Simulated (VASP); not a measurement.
# Pd3I (I4/mmm) in VASP: further runs

The runs below take Pd3I through single point, with PBE.

All numbers are computed with VASP 6.6.1; they aren't measurements. Logs are shortened: lines on timing, memory, paths and dates and some standing lists are left out, and cuts for length are marked.

## 1. The cell of the first run

It takes space group I4/mmm (No. 139, tetragonal). Conventional cell: a = 4.206 Å, b = 4.206 Å, c = 7.594 Å, α = 90.00°, β = 90.00°, γ = 90.00°. I (site symmetry 4/mmm) has 14 Pd at 2.83 to 3.80 Å within 3.8 Å. Within 3.8 Å of Pd (site symmetry 4/mmm) lie 8 Pd at 2.83 Å and 6 I at 2.97 to 3.80 Å. Within 3.8 Å of Pd (site symmetry -4m2) lie 4 I at 2.83 Å and 10 Pd at 2.83 to 3.80 Å.

## 2. Single point, PBE

INCAR reads:

```
SYSTEM = Pd3I
PREC = Accurate
ENCUT = 520
EDIFF = 1E-6
ISMEAR = -1
SIGMA = 0.05
LREAL = .False.
LASPH = .True.
NELM = 60
ALGO = Normal
ISIF = 2
LWAVE = .False.
LCHARG = .False.
GGA = PE
NBANDS = 26
```

KPOINTS reads:

```
Automatic mesh
0
Gamma
  9 9 9
  0 0 0
```

POSCAR reads:

```
Pd3I
1.0
   -2.1031214165      2.1031214165      3.7967875946
    2.1031214165     -2.1031214165      3.7967875946
    2.1031214165      2.1031214165     -3.7967875946
I Pd
1 3
Direct
    0.0000000000      0.0000000000      0.0000000000
    0.5000000000      0.5000000000      0.0000000000
    0.2500000000      0.7500000000      0.5000000000
    0.7500000000      0.2500000000      0.5000000000
```

Potentials or basis: VASP PAW PBE potentials, release 64 (I, Pd).

Run with:

```console
$ cat potpaw_PBE.64/I/POTCAR potpaw_PBE.64/Pd/POTCAR > POTCAR
$ mpirun -np 1 vasp_std > vasp.out
```

OUTCAR:

```text
SYSTEM = Pd3I
   PREC = Accurate
   ENCUT = 520
   EDIFF = 1E-6
   ISMEAR = -1
   LREAL = .False.
   LASPH = .True.
   NELM = 60
   ISIF = 2
   GGA = PE

 ion  position               nearest neighbor table
   1  0.000  0.000  0.000-   4 2.83   3 2.83   3 2.83   4 2.83   3 2.83   4 2.83   4 2.83   3 2.83
                             2 2.97   2 2.97   2 2.97   2 2.97
   2  0.500  0.500  0.000-   3 2.83   4 2.83   3 2.83   4 2.83   3 2.83   4 2.83   3 2.83   4 2.83
                             1 2.97   1 2.97   1 2.97   1 2.97
   3  0.250  0.750  0.500-   1 2.83   2 2.83   1 2.83   2 2.83   1 2.83   2 2.83   1 2.83   2 2.83
                             4 2.97   4 2.97   4 2.97   4 2.97
   4  0.750  0.250  0.500-   2 2.83   1 2.83   1 2.83   2 2.83   1 2.83   2 2.83   2 2.83   1 2.83
                             3 2.97   3 2.97   3 2.97   3 2.97

  LATTYP: Found a body centered tetragonal cell.
 ALAT       =     4.2062428330
 C/A-ratio  =     1.8053106990

  Lattice vectors:

 A1 = (  -2.1031214165,   2.1031214165,   3.7967875946)
 A2 = (   2.1031214165,  -2.1031214165,   3.7967875946)
 A3 = (   2.1031214165,   2.1031214165,  -3.7967875946)

Analysis of symmetry for initial positions (statically):
=====================================================================
 Subroutine PRICEL returns:
 Original cell was already a primitive cell.

 Routine SETGRP: Setting up the symmetry group for a
 body centered tetragonal supercell.

 Subroutine GETGRP returns: Found 16 space group operations
 (whereof 16 operations were pure point group operations)
 out of a pool of 16 trial point group operations.

The static configuration has the point symmetry D_4h.

Analysis of symmetry for dynamics (positions and initial velocities):
=====================================================================
 Subroutine PRICEL returns:
 Original cell was already a primitive cell.

 Routine SETGRP: Setting up the symmetry group for a
 body centered tetragonal supercell.

 Subroutine GETGRP returns: Found 16 space group operations
 (whereof 16 operations were pure point group operations)
 out of a pool of 16 trial point group operations.

The dynamic configuration has the point symmetry D_4h.

 Subroutine INISYM returns: Found 16 space group operations
 (whereof 16 operations are pure point group operations),
 and found     1 'primitive' translations

----------------------------------------------------------------------------------------

                                     Primitive cell
[... 95 lines left out ...]
   EDIFF  = 0.1E-05   stopping-criterion for ELM
   LREAL  =      F    real-space projection
   EDIFFG = 0.1E-04   stopping-criterion for IOM
   NSW    =      0    number of steps for IOM
   IBRION =     -1    ionic relax: 0-MD 1-quasi-New 2-CG
   NFREE  =      0    steps in history (QN), initial steepest desc. (CG)
   ISIF   =      2    stress and relaxation
   ISYM   =      2    0-nonsym 1-usesym 2-fastsym
   POTIM  = 0.5000    time-step for ionic-motion
   TEBEG  =    0.0;   TEEND  =   0.0 temperature during run
   PSTRESS=    0.0 pullay stress
   NELECT =      37.0000    total number of electrons
   NUPDOWN=      -1.0000    fix difference up-down
   EMIN   =  10.00;   EMAX   =-10.00  energy-range for DOS
   EFERMI =   0.00;   METHOD = LEGACY
   ISMEAR =    -1;   SIGMA  =   0.05  broadening in eV -4-tet -1-fermi 0-gaus
   EFERMI_NEDOS =   21; number of points for ismear=-14 and -15
   IALGO  =     38    algorithm
   IMIX   =      4    mixing-type and parameters
     AMIX     =   0.40;   BMIX     =  1.00
     AMIX_MAG =   1.60;   BMIX_MAG =  1.00
  volume/ion in A,a.u.               =      16.79       113.33
  Fermi-wavevector in a.u.,A,eV,Ry     =   1.341963  2.535942 24.502237  1.800864
  Thomas-Fermi vector in A             =   2.470154
   LORBIT       =      0    0 simple, 1 ext, 2 COOP (PROOUT), +10 PAW based schemes
   GGA     = PE    functional components
   LHFCALC =     F    Hartree Fock is set to
   AEXX    =    0.0000 exact exchange contribution
   IVDW    =     0    specifies the selected vdW correction
   LEPSILON=     F    determine dielectric tensor
   LRPA    =     F    only Hartree local field effects (RPA)
 non-spin polarized calculation
  energy-cutoff  :      520.00
  volume of cell :       67.17
 maximum number of plane-waves:      1830
   NGX = 17   NGY = 17   NGZ = 17

 number of electron      37.0000001 magnetization

 Free energy of the ion-electron system (eV)
  ---------------------------------------------------
  ext. energy  EPLUGINS =         0.00000000
  ---------------------------------------------------
  free energy    TOTEN  =       -16.39505067 eV

  energy without entropy =      -16.37569573  energy(sigma->0) =      -16.38537320

 E-fermi :  10.7274     XC(G=0): -12.4671

 val. band max:       10.7158781171   @ k =  -0.2222  -0.4444   0.1111
 cond. band min:      10.7302960127   @ k =  -0.1111   0.1111   0.1111
 fundamental gap:      0.0144178956
 Fermi energy:        10.7273947891

 k-point     1 :       0.0000    0.0000    0.0000
  band No.  band energies     occupation
      1      -4.7913      2.00000
      2       4.4851      2.00000
      3       4.6929      2.00000
      4       4.6929      2.00000
      5       5.9175      2.00000
      6       6.3787      2.00000
[... 685 lines left out ...]
     25      18.6412      0.00000
     26      19.2477      0.00000

 [... further k-points ...]

------------------------ aborting loop because EDIFF is reached ----------------------------------------

  FORCE on cell =-STRESS in cart. coord.  units (eV):
  Direction    XX          YY          ZZ          XY          YZ          ZX
  --------------------------------------------------------------------------------------
  -------------------------------------------------------------------------------------
  Total        3.2524043      3.2524043      3.2629354      0.0000000      0.0000000      0.0000000
  in kB       77.5729164     77.5729164     77.8240936      0.0000000      0.0000000      0.0000000
  external PRESSURE =      77.6566421 kB  Pullay stress =       0.0000000 kB

 VOLUME and BASIS-vectors are now :
 -----------------------------------------------------------------------------
  energy-cutoff  :      520.00
  volume of cell :       67.17
      direct lattice vectors                 reciprocal lattice vectors
    -2.103121417  2.103121417  3.796787595     0.000000000  0.237741861  0.131690274
     2.103121417 -2.103121417  3.796787595     0.237741861  0.000000000  0.131690274
     2.103121417  2.103121417 -3.796787595     0.237741861  0.237741861  0.000000000

 POSITION                                       TOTAL-FORCE (eV/Angst)
 -----------------------------------------------------------------------------------
      0.00000      0.00000      0.00000         0.000000     -0.000000      0.000000
      0.00000      0.00000      3.79679         0.000000     -0.000000      0.000000
      2.10312      0.00000      1.89839        -0.000000      0.000000     -0.000000
      0.00000      2.10312      1.89839         0.000000     -0.000000     -0.000000
 -----------------------------------------------------------------------------------
    total drift:                               -0.000000      0.000000      0.000000

  FREE ENERGIE OF THE ION-ELECTRON SYSTEM (eV)
  ---------------------------------------------------
  free  energy   TOTEN  =       -16.3950506749 eV

  energy  without entropy=      -16.3756957288  energy(sigma->0) =      -16.38537320
```

OSZICAR:

```text
N       E                     dE             d eps       ncg     rms          rms(c)
DAV:   1     0.225841080299E+03    0.22584E+03   -0.17732E+04  3900   0.132E+03
DAV:   2    -0.954855571172E+01   -0.23539E+03   -0.22459E+03  4104   0.301E+02
DAV:   3    -0.168664817146E+02   -0.73179E+01   -0.71984E+01  4686   0.529E+01
DAV:   4    -0.169328205717E+02   -0.66339E-01   -0.66285E-01  4266   0.525E+00
DAV:   5    -0.169337687053E+02   -0.94813E-03   -0.94812E-03  4360   0.667E-01    0.190E+01
DAV:   6    -0.164700369331E+02    0.46373E+00   -0.49440E-01  3980   0.544E+00    0.114E+01
DAV:   7    -0.164728079741E+02   -0.27710E-02   -0.86076E-01  4168   0.924E+00    0.509E+00
DAV:   8    -0.164028523024E+02    0.69956E-01   -0.24750E-01  4076   0.726E+00    0.337E+00
DAV:   9    -0.163974387995E+02    0.54135E-02   -0.20249E-02  4174   0.130E+00    0.191E+00
DAV:  10    -0.163953018727E+02    0.21369E-02   -0.10118E-02  3968   0.601E-01    0.617E-01
DAV:  11    -0.163950518779E+02    0.24999E-03   -0.97004E-04  4008   0.191E-01    0.209E-01
DAV:  12    -0.163950515978E+02    0.28008E-06   -0.31723E-05  4294   0.337E-02    0.550E-02
DAV:  13    -0.163950504809E+02    0.11169E-05   -0.35357E-06  3742   0.114E-02    0.252E-03
DAV:  14    -0.163950506749E+02   -0.19396E-06   -0.22151E-07  2132   0.349E-03
   1 F= -.16395051E+02 E0= -.16385373E+02  d E =-.193549E-01
```

stdout:

```text
POSCAR found type information on POSCAR I Pd
 POSCAR found :  2 types and       4 ions
 scaLAPACK will be used
 LDA part: xc-table for (Slater+PW92), standard interpolation
 POSCAR, INCAR and KPOINTS ok, starting setup
 FFT: planning ... GRIDC
 FFT: planning ... GRID_SOFT
 FFT: planning ... GRID
 WAVECAR not read
 entering main loop
```

It took 73 s on 1 thread of Intel Xeon Platinum 8559C (Emerald Rapids), shared host; peak memory 0.27 GiB.

Results:

| Property | Result |
| --- | --- |
| Free energy | -16.3951 eV |
| Pressure | 7.8 GPa |
| Band gap on the k mesh | zero (an odd number of electrons rules out a gap without spin polarisation) |

Caveat: the cell stands under pressure; spin-orbit coupling is left out, which moves the levels of the heavy elements.

## 3. Single point, PBE

This run uses another cell than the first one, of 17.15 Å³/atom.

INCAR reads:

```
ALGO = Normal ; EDIFF = 1E-6
ENCUT = 520 ; GGA = PE
ISIF = 2 ; ISMEAR = -1
LASPH = T ; LCHARG = F
LREAL = F ; LWAVE = F
NBANDS = 26 ; NELM = 100
PREC = Accurate ; SIGMA = 0.05
```

KPOINTS reads:

```
k-points
0
Gamma
  9 9 9
```

POSCAR reads:

```
Pd3I
1.0
   -2.1179326187      2.1179326187      3.8235264164
    2.1179326187     -2.1179326187      3.8235264164
    2.1179326187      2.1179326187     -3.8235264164
I Pd
1 3
Direct
    0.0000000000      0.0000000000      0.0000000000
    0.5000000000      0.5000000000      0.0000000000
    0.2500000000      0.7500000000      0.5000000000
    0.7500000000      0.2500000000      0.5000000000
```

Potentials or basis: VASP PAW PBE potentials, release 64 (I, Pd).

Run with:

```console
$ cat potpaw_PBE.64/I/POTCAR potpaw_PBE.64/Pd/POTCAR > POTCAR
$ mpirun -np 1 vasp_std > vasp.out
```

Wall time 74 s (1 thread of Intel Xeon Platinum 8559C (Emerald Rapids), shared host); peak memory 0.27 GiB.

The run converged. Its results:

| Property | Result |
| --- | --- |
| Free energy | -16.4507 eV |
| Pressure | 4.7 GPa |
| Band gap on the k mesh | zero (an odd number of electrons rules out a gap without spin polarisation) |

Stress tensor (GPa, compression positive):
```
4.68 0.00 0.00
0.00 4.68 0.00
0.00 0.00 4.60
```

Levels at points of the mesh, in eV from the Fermi level:
```
           k point  band 15  band 16  band 17  band 18  band 19  band 20  band 21  band 22  band 23  band 24
(0.00, 0.00, 0.00)    -1.43    -1.21    -0.97    -0.45     0.00     0.00     4.87     4.87     5.18     6.69
```

Caveat: the cell stands under pressure; spin-orbit coupling is left out, which moves the levels of the heavy elements.

## 4. Single point, PBE

This run uses another cell than the first one, of 17.51 Å³/atom.

INCAR reads:

```
SYSTEM = Pd3I
PREC     = Accurate       ! precision mode
ENCUT    = 520            ! plane-wave cutoff, eV
EDIFF    = 1E-7           ! SCF threshold, eV
ISMEAR   = -1             ! smearing method
SIGMA    = 0.05           ! smearing width, eV
LREAL    = .FALSE.        ! projectors in reciprocal space
LASPH    = .TRUE.         ! aspherical terms in the spheres
NELM     = 80             ! most SCF steps
ALGO     = Normal         ! electronic algorithm
ISIF     = 2              ! what is computed and relaxed
LWAVE    = .FALSE.        ! write WAVECAR
LCHARG   = .FALSE.        ! write CHGCAR
GGA      = PE             ! functional
NBANDS   = 26             ! bands
```

KPOINTS reads:

```
regular mesh
0
G
  9 9 9
  0 0 0
```

POSCAR reads:

```
Pd3I
1.0
   -2.1325395121      2.1325395121      3.8498963974
    2.1325395121     -2.1325395121      3.8498963974
    2.1325395121      2.1325395121     -3.8498963974
I Pd
1 3
Direct
    0.0000000000      0.0000000000      0.0000000000
    0.5000000000      0.5000000000      0.0000000000
    0.2500000000      0.7500000000      0.5000000000
    0.7500000000      0.2500000000      0.5000000000
```

Run with:

```console
$ cat potpaw_PBE.64/I/POTCAR potpaw_PBE.64/Pd/POTCAR > POTCAR
$ mpirun -np 1 vasp_std > vasp.out
```

Wall time 89 s (1 thread of Intel Xeon Platinum 8559C (Emerald Rapids), shared host); peak memory 0.28 GiB.

Results (log left out):

```
Free energy            : -16.4804 eV
Pressure               : 1.9 GPa
Band gap on the k mesh : zero (an odd number of electrons rules out a gap without spin polarisation)
```

Stress tensor (GPa, compression positive):
```
1.99 0.00 0.00
0.00 1.99 0.00
0.00 0.00 1.82
```

Levels at points of the mesh, in eV from the Fermi level:
```tsv
k point	band 16	band 17	band 18	band 19	band 20	band 21	band 22	band 23
(0.00, 0.00, 0.00)	-1.15	-0.94	-0.43	-0.01	-0.01	4.85	4.85	5.17
```

Caveat: spin-orbit coupling is left out, which moves the levels of the heavy elements.

## 5. Single point, PBE

This run uses another cell than the first one, of 17.87 Å³/atom.

INCAR reads:

```
  ALGO = Normal
  EDIFF = 1E-7
  ENCUT = 520
  GGA = PE
  ISIF = 2
  ISMEAR = -1
  LASPH = True
  LCHARG = False
  LREAL = False
  LWAVE = False
  NBANDS = 26
  NELM = 80
  PREC = Accurate
  SIGMA = 0.05
```

KPOINTS reads:

```
k-points
0
Gamma
  9 9 9
```

POSCAR reads:

```
Pd3I
1.0
   -2.1469490000      2.1469490000      3.8759100000
    2.1469490000     -2.1469490000      3.8759100000
    2.1469490000      2.1469490000     -3.8759100000
I Pd
1 3
Direct
    0.0000000000      0.0000000000      0.0000000000
    0.5000000000      0.5000000000      0.0000000000
    0.2500000000      0.7500000000      0.5000000000
    0.7500000000      0.2500000000      0.5000000000
```

Run with:

```console
$ cat potpaw_PBE.64/I/POTCAR potpaw_PBE.64/Pd/POTCAR > POTCAR
$ mpirun -np 1 vasp_std > vasp.out
```

Run time: 2.1 min. Hardware: 1 thread of Intel Xeon Platinum 8559C (Emerald Rapids), shared host; peak memory 0.31 GiB.

It converged, with:

| Quantity | Value |
| --- | --- |
| Free energy | -16.4873 eV |
| Pressure | -0.5 GPa |
| Band gap on the k mesh | zero (an odd number of electrons rules out a gap without spin polarisation) |

Stress tensor (GPa, compression positive):
```
-0.37  0.00  0.00
 0.00 -0.37  0.00
 0.00  0.00 -0.62
```

Levels at points of the mesh, in eV from the Fermi level:
```
           k point  band 17  band 18  band 19  band 20  band 21  band 22
(0.00, 0.00, 0.00)    -0.91    -0.41    -0.02    -0.02     4.83     4.83
```

Caveat: spin-orbit coupling is left out, which moves the levels of the heavy elements.

[end of part 1 of 2]

The gap in the log of VASP goes by the Fermi energy; the results here count the filled bands.